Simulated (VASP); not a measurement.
# Pb (P6/mmm) in VASP: a series of runs

Runs on Pb. Level: PBEsol. Tasks: relaxation of cell and atoms, single point.

All numbers are computed with VASP 6.6.1; they aren't measurements. Logs are shortened: lines on timing, memory, paths and dates and some standing lists are left out, and cuts for length are marked.

## Step 1: The cell of the first run

The structure is hexagonal, space group P6/mmm (No. 191). Conventional cell: a = 5.605 Å, b = 5.605 Å, c = 3.323 Å, α = 90.00°, β = 90.00°, γ = 120.00°. Within 4.4 Å of Pb (site symmetry 6/mmm) lie 14 Pb at 3.32 to 3.64 Å. Within 4.3 Å of Pb (site symmetry -6m2) lie 11 Pb at 3.24 to 3.64 Å.

This isn't the form of Pb at room conditions, which is fcc.

## Step 2: Relaxation of cell and atoms, PBEsol

INCAR

```
SYSTEM = Pb
PREC = Accurate
ENCUT = 600
EDIFF = 1E-6
ISMEAR = 0
SIGMA = 0.1
LREAL = .FALSE.
LASPH = .TRUE.
NELM = 80
ALGO = Fast
ISIF = 3
LWAVE = .FALSE.
LCHARG = .FALSE.
GGA = PS
IBRION = 2
NSW = 80
EDIFFG = -0.01
```

KPOINTS

```
regular mesh
0
G
  12 12 12
  0 0 0
```

POSCAR

```
Pb
1.0
    5.6045067080      0.0000000000      0.0000000000
   -2.8022533540      4.8536451848      0.0000000000
    0.0000000000      0.0000000000      3.3225725135
Pb
3
Direct
    0.0000000000      0.0000000000      0.0000000000
    0.3333333333      0.6666666667      0.5000000000
    0.6666666667      0.3333333333      0.5000000000
```

Potentials or basis: VASP PAW PBE potentials, release 64 (Pb_d).

Started as:

```sh
cat potpaw_PBE.64/Pb_d/POTCAR > POTCAR
mpirun -np 1 vasp_std > vasp.out
```

OUTCAR:

```text
SYSTEM = Pb
   PREC = Accurate
   ENCUT = 600
   EDIFF = 1E-6
   ISMEAR = 0
   LREAL = .FALSE.
   LASPH = .TRUE.
   NELM = 80
   ISIF = 3
   GGA = PS
   IBRION = 2
   NSW = 80
   EDIFFG = -0.01

 ion  position               nearest neighbor table
   1  0.000  0.000  0.000-   2 3.64   3 3.64   2 3.64   3 3.64   2 3.64   2 3.64   3 3.64   3 3.64
                             3 3.64   3 3.64   2 3.64   2 3.64
   2  0.333  0.667  0.500-   3 3.24   3 3.24   3 3.24   1 3.64   1 3.64   1 3.64   1 3.64   1 3.64
                             1 3.64
   3  0.667  0.333  0.500-   2 3.24   2 3.24   2 3.24   1 3.64   1 3.64   1 3.64   1 3.64   1 3.64
                             1 3.64

  LATTYP: Found a hexagonal cell.
 ALAT       =     5.6045067080
 C/A-ratio  =     0.5928394213

  Lattice vectors:

 A1 = (   5.6045067080,   0.0000000000,   0.0000000000)
 A2 = (  -2.8022533540,   4.8536451848,   0.0000000000)
 A3 = (   0.0000000000,   0.0000000000,   3.3225725135)

Analysis of symmetry for initial positions (statically):
=====================================================================
 Subroutine PRICEL returns:
 Original cell was already a primitive cell.

 Routine SETGRP: Setting up the symmetry group for a
 hexagonal supercell.

 Subroutine GETGRP returns: Found 24 space group operations
 (whereof 24 operations were pure point group operations)
 out of a pool of 24 trial point group operations.

The static configuration has the point symmetry D_6h.

Analysis of symmetry for dynamics (positions and initial velocities):
=====================================================================
 Subroutine PRICEL returns:
 Original cell was already a primitive cell.

 Routine SETGRP: Setting up the symmetry group for a
 hexagonal supercell.

 Subroutine GETGRP returns: Found 24 space group operations
 (whereof 24 operations were pure point group operations)
 out of a pool of 24 trial point group operations.

The dynamic configuration has the point symmetry D_6h.
[... 153 lines left out ...]

------------------------ aborting loop because EDIFF is reached ----------------------------------------

  FORCE on cell =-STRESS in cart. coord.  units (eV):
  Direction    XX          YY          ZZ          XY          YZ          ZX
  --------------------------------------------------------------------------------------
  -------------------------------------------------------------------------------------
  Total        0.0155236      0.0155236      0.0937752     -0.0000000      0.0000000     -0.0000000
  in kB        0.2751845      0.2751845      1.6623355     -0.0000000      0.0000000     -0.0000000
  external PRESSURE =       0.7375681 kB  Pullay stress =       0.0000000 kB

 VOLUME and BASIS-vectors are now :
 -----------------------------------------------------------------------------
  energy-cutoff  :      600.00
  volume of cell :       90.38
      direct lattice vectors                 reciprocal lattice vectors
     5.604506708  0.000000000  0.000000000     0.178427835  0.103015359  0.000000000
    -2.802253354  4.853645185  0.000000000     0.000000000  0.206030718  0.000000000
     0.000000000  0.000000000  3.322572513     0.000000000  0.000000000  0.300971610

 POSITION                                       TOTAL-FORCE (eV/Angst)
 -----------------------------------------------------------------------------------
      0.00000      0.00000      0.00000         0.000000     -0.000000      0.000000
     -0.00000      3.23576      1.66129        -0.000000      0.000000      0.000000
      2.80225      1.61788      1.66129         0.000000     -0.000000      0.000000
 -----------------------------------------------------------------------------------
    total drift:                               -0.000000      0.000000     -0.000000

  FREE ENERGIE OF THE ION-ELECTRON SYSTEM (eV)
  ---------------------------------------------------
  free  energy   TOTEN  =       -11.8484955665 eV

  energy  without entropy=      -11.8383086107  energy(sigma->0) =      -11.84340209

--------------------------------------- Ionic step        2  -------------------------------------------

 number of electron      41.9999997 magnetization

 Free energy of the ion-electron system (eV)
  ---------------------------------------------------
  ext. energy  EPLUGINS =         0.00000000
  ---------------------------------------------------
  free energy    TOTEN  =       -11.84858650 eV

  energy without entropy =      -11.83836206  energy(sigma->0) =      -11.84347428

 E-fermi :   7.0751     XC(G=0): -10.3569

 val. band max:        7.0695112022   @ k =   0.1667   0.0833   0.4167
 cond. band min:       7.0758196354   @ k =   0.0833   0.0833   0.5000
 fundamental gap:      0.0063084332
 Fermi energy:         7.0751185936

 k-point     1 :       0.0000    0.0000    0.0000
  band No.  band energies     occupation
      1     -10.1030      2.00000
      2      -9.9751      2.00000
      3      -9.8813      2.00000
      4      -9.8813      2.00000
      5      -9.8205      2.00000
      6      -9.8042      2.00000
[... 661 lines left out ...]
     24      10.3937      0.00000
     25      12.1961      0.00000

 [... further k-points ...]
[... 5 lines left out ...]
  --------------------------------------------------------------------------------------
  -------------------------------------------------------------------------------------
  Total       -0.0111575     -0.0111575      0.0259663      0.0000000      0.0000000      0.0000000
  in kB       -0.1973909     -0.1973909      0.4593773      0.0000000      0.0000000      0.0000000
  external PRESSURE =       0.0215318 kB  Pullay stress =       0.0000000 kB

 VOLUME and BASIS-vectors are now :
 -----------------------------------------------------------------------------
  energy-cutoff  :      600.00
  volume of cell :       90.56
      direct lattice vectors                 reciprocal lattice vectors
     5.605905781  0.000000000 -0.000000000     0.178383305  0.102989649 -0.000000000
    -2.802952891  4.854856818 -0.000000000    -0.000000000  0.205979298 -0.000000000
     0.000000000  0.000000000  3.327582913     0.000000000  0.000000000  0.300518432

 POSITION                                       TOTAL-FORCE (eV/Angst)
 -----------------------------------------------------------------------------------
      2.80295      4.85486     -0.00000         0.000000      0.000000      0.000000
     -0.00000      3.23657      1.66379         0.000000      0.000000      0.000000
      2.80295      1.61829      1.66379        -0.000000     -0.000000     -0.000000
 -----------------------------------------------------------------------------------
    total drift:                               -0.000000      0.000000     -0.000000

  FREE ENERGIE OF THE ION-ELECTRON SYSTEM (eV)
  ---------------------------------------------------
  free  energy   TOTEN  =       -11.8485865043 eV

  energy  without entropy=      -11.8383620554  energy(sigma->0) =      -11.84347428

 reached required accuracy - stopping structural energy minimisation
```

OSZICAR:

```text
N       E                     dE             d eps       ncg     rms          rms(c)
DAV:   1     0.484231484350E+03    0.48423E+03   -0.22880E+04  6650   0.226E+03
DAV:   2     0.271534324662E+02   -0.45708E+03   -0.45317E+03  6651   0.519E+02
DAV:   3    -0.106490425704E+02   -0.37802E+02   -0.37479E+02  8246   0.192E+02
[... 15 lines left out ...]
RMM:   4    -0.118485755463E+02   -0.21036E-04   -0.47006E-04  7707   0.219E-01    0.485E-03
RMM:   5    -0.118485837178E+02   -0.81715E-05   -0.94601E-05  7236   0.988E-02    0.687E-03
RMM:   6    -0.118485844095E+02   -0.69171E-06   -0.28539E-05  6990   0.836E-02    0.292E-03
RMM:   7    -0.118485861721E+02   -0.17626E-05   -0.14477E-05  7027   0.370E-02    0.109E-03
RMM:   8    -0.118485865043E+02   -0.33214E-06   -0.27575E-06  4138   0.202E-02
   2 F= -.11848587E+02 E0= -.11843474E+02  d E =-.909378E-04
```

CONTCAR:

```text
Pb
   1.00000000000000
     5.6059057814895352    0.0000000000000000   -0.0000000000000000
    -2.8029528907447676    4.8548568179836940   -0.0000000000000000
     0.0000000000000000    0.0000000000000000    3.3275829132555108
  Pb
     3
Direct
     1.0000000000000000    1.0000000000000000    0.0000000000000000
     0.3333333332999970    0.6666666667000030    0.5000000000000000
     0.6666666667000030    0.3333333332999970    0.5000000000000000

  0.00000000E+00  0.00000000E+00  0.00000000E+00
  0.00000000E+00  0.00000000E+00  0.00000000E+00
  0.00000000E+00  0.00000000E+00  0.00000000E+00
```

Wall time 9.3 min (1 thread of Intel Xeon Platinum 8488C (Sapphire Rapids), shared host); peak memory 0.45 GiB.

What came out:

```
Free energy                           : -11.8486 eV
Relaxed volume                        : 30.19 Å³/atom
Relaxed cell                          : a = 5.606 Å, b = 5.606 Å, c = 3.328 Å, α = 90.00°, β = 90.00°, γ = 120.00°
Space group after relaxing (to 0.1 Å) : P6/mmm (No. 191)
Energy gained by relaxing             : 0.0 meV/atom
Ionic steps                           : 2
Pressure after relaxing               : 0.0 GPa
Band gap on the k mesh                : zero (bands 21 and 22 overlap by 4.00 eV)
```

Final structure:
```
CELL_PARAMETERS angstrom
5.60591 0.00000 0.00000
-2.80295 4.85486 0.00000
0.00000 0.00000 3.32758
ATOMIC_POSITIONS crystal
Pb 0.00000 0.00000 0.00000
Pb 0.33333 0.66667 0.50000
Pb 0.66667 0.33333 0.50000
```

Caveat: the PAW data sets were made with another functional, which shifts forces and pressure a little; spin-orbit coupling is left out, which moves the levels of the heavy elements.

## Step 3: Single point, PBEsol

This run uses another cell than the first one, of 30.20 Å³/atom.

INCAR

```
SYSTEM = Pb
  ALGO = Normal
  EDIFF = 1E-6
  ENCUT = 520
  GGA = PS
  ISIF = 2
  ISMEAR = 0
  LASPH = .True.
  LCHARG = .True.
  LELF = .True.
  LREAL = .False.
  LVHAR = .True.
  LWAVE = .False.
  NBANDS = 28
  NELM = 60
  PREC = Accurate
  SIGMA = 0.1
```

KPOINTS

```
k-points
0
Gamma
  12 12 12
  0 0 0
```

POSCAR

```
Pb
1.0
    5.6055482629      0.0000000000      0.0000000000
   -2.8027741315      4.8545471978      0.0000000000
    0.0000000000      0.0000000000      3.3288475475
Pb
3
Direct
    0.0000000000      0.0000000000      0.0000000000
    0.3333333333      0.6666666667      0.5000000000
    0.6666666667      0.3333333333      0.5000000000
```

Potentials or basis: VASP PAW PBE potentials, release 64 (Pb_d).

Started as:

```sh
cat potpaw_PBE.64/Pb_d/POTCAR > POTCAR
mpirun -np 1 vasp_std > vasp.out
```

OUTCAR:

```text
SYSTEM = Pb
   EDIFF = 1E-6
   ENCUT = 520
   GGA = PS
   ISIF = 2
   ISMEAR = 0
   LASPH = .True.
   LREAL = .False.
   NELM = 60
   PREC = Accurate

 ion  position               nearest neighbor table
   1  0.000  0.000  0.000-   2 3.64   3 3.64   2 3.64   3 3.64   3 3.64   3 3.64   2 3.64   2 3.64
                             3 3.64   3 3.64   2 3.64   2 3.64
   2  0.333  0.667  0.500-   3 3.24   3 3.24   3 3.24   1 3.64   1 3.64   1 3.64   1 3.64   1 3.64
                             1 3.64
   3  0.667  0.333  0.500-   2 3.24   2 3.24   2 3.24   1 3.64   1 3.64   1 3.64   1 3.64   1 3.64
                             1 3.64

  LATTYP: Found a hexagonal cell.
[... 937 lines left out ...]
 [... further k-points ...]
[... 5 lines left out ...]
  --------------------------------------------------------------------------------------
  -------------------------------------------------------------------------------------
  Total       -0.0614362     -0.0614362     -0.0336621      0.0000000      0.0000000     -0.0000000
  in kB       -1.0866120     -1.0866120     -0.5953758      0.0000000      0.0000000     -0.0000000
  external PRESSURE =      -0.9228666 kB  Pullay stress =       0.0000000 kB

 VOLUME and BASIS-vectors are now :
 -----------------------------------------------------------------------------
  energy-cutoff  :      520.00
  volume of cell :       90.59
      direct lattice vectors                 reciprocal lattice vectors
     5.605548263  0.000000000  0.000000000     0.178394682  0.102996218  0.000000000
    -2.802774132  4.854547198  0.000000000     0.000000000  0.205992435  0.000000000
     0.000000000  0.000000000  3.328847548     0.000000000  0.000000000  0.300404265

 POSITION                                       TOTAL-FORCE (eV/Angst)
 -----------------------------------------------------------------------------------
      0.00000      0.00000      0.00000         0.000000      0.000000     -0.000000
     -0.00000      3.23636      1.66442        -0.000000      0.000000      0.000000
      2.80277      1.61818      1.66442         0.000000      0.000000     -0.000000
 -----------------------------------------------------------------------------------
    total drift:                               -0.000000      0.000000     -0.000000

  FREE ENERGIE OF THE ION-ELECTRON SYSTEM (eV)
  ---------------------------------------------------
  free  energy   TOTEN  =       -11.8483029135 eV

  energy  without entropy=      -11.8380623584  energy(sigma->0) =      -11.84318264
```

OSZICAR:

```text
N       E                     dE             d eps       ncg     rms          rms(c)
DAV:   1     0.481178872808E+03    0.48118E+03   -0.20696E+04  7448   0.181E+03
DAV:   2     0.282418189307E+02   -0.45294E+03   -0.44565E+03  7480   0.466E+02
DAV:   3    -0.104258646012E+02   -0.38668E+02   -0.38177E+02  9064   0.177E+02
DAV:   4    -0.118500270087E+02   -0.14242E+01   -0.14160E+01  8976   0.384E+01
DAV:   5    -0.119112858057E+02   -0.61259E-01   -0.61255E-01  9792   0.679E+00    0.113E+00
DAV:   6    -0.118590517164E+02    0.52234E-01   -0.92077E-02 10500   0.579E+00    0.555E-01
DAV:   7    -0.118490282179E+02    0.10023E-01   -0.82301E-02  9668   0.333E+00    0.199E-01
DAV:   8    -0.118484672566E+02    0.56096E-03   -0.64996E-03  9152   0.151E+00    0.102E-01
DAV:   9    -0.118482945105E+02    0.17275E-03   -0.59556E-04  9316   0.417E-01    0.126E-02
DAV:  10    -0.118483033791E+02   -0.88686E-05   -0.73339E-05 10108   0.953E-02    0.691E-03
DAV:  11    -0.118483029135E+02    0.46552E-06   -0.40331E-06  7236   0.227E-02
   1 F= -.11848303E+02 E0= -.11843183E+02  d E =-.102406E-01
```

stdout:

```text
POSCAR found type information on POSCAR Pb
 POSCAR found :  1 types and       3 ions
 scaLAPACK will be used
 -----------------------------------------------------------------------------
|                                                                             |
|                                                                             |
|     You enforced a specific xc type in the INCAR file but a different       |
|     I HOPE YOU KNOW WHAT YOU ARE DOING!                                     |
|                                                                             |
 -----------------------------------------------------------------------------

 LDA part: xc-table for (Slater+PW92), standard interpolation
 POSCAR, INCAR and KPOINTS ok, starting setup
 FFT: planning ... GRIDC
 FFT: planning ... GRID_SOFT
 FFT: planning ... GRID
 WAVECAR not read
 entering main loop
```

It took 6.5 min on 1 thread of Intel Xeon 8259CL, shared host; peak memory 0.38 GiB.

What came out:

* Free energy: -11.8483 eV
* Pressure: -0.1 GPa
* Band gap on the k mesh: zero (bands 21 and 22 overlap by 4.00 eV)

Caveat: the PAW data sets were made with another functional, which shifts forces and pressure a little; spin-orbit coupling is left out, which moves the levels of the heavy elements.
